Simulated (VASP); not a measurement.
AlP: single point with LDA

The system is AlP.

```xyz
2
Lattice="0.0000 2.6887 2.6887 2.6887 0.0000 2.6887 2.6887 2.6887 0.0000" Properties=species:S:1:pos:R:3 pbc="T T T"
P     4.0330    4.0330    4.0330
Al    0.0000    0.0000    0.0000
```

```
Program                : VASP 6.6.1
Task                   : single point
Functional             : LDA
Potentials or basis    : VASP PAW LDA potentials, release 64 (P, Al)
Cutoff                 : 500 eV
k mesh                 : 8 × 8 × 8
Occupations            : fermi-dirac, width 0.05 eV
Spin                   : no spin polarisation
Dipole correction      : no
Further INCAR settings : ALGO = Normal; EDIFF = 1e-06; NBANDS = 11
```

```json
{
  "Pressure": "3.1 GPa",
  "Band gap on the k mesh": "1.35 eV, indirect (least direct gap 3.51 eV)"
}
```

Levels at points of the mesh, in eV from the valence-band top:
```
           k point  band 2  band 3  band 4  band 5  band 6  band 7
(0.00, 0.00, 0.00)    0.00    0.00    0.00    3.51    4.54    4.54
(0.50, 0.00, 0.00)   -5.79   -0.79   -0.79    2.84    4.74    4.74
(0.50, 0.50, 0.00)   -5.51   -2.21   -2.21    1.35    2.31   11.28
```

Run time: 8 s on 1 thread of Intel(R) Xeon(R) Platinum 8375C CPU @ 2.90GHz (Ice Lake), with other jobs on the host, peak memory 0.14 GiB.

A k mesh can miss the band edges. A hybrid or GW would open this gap; LDA tends to underestimate it.
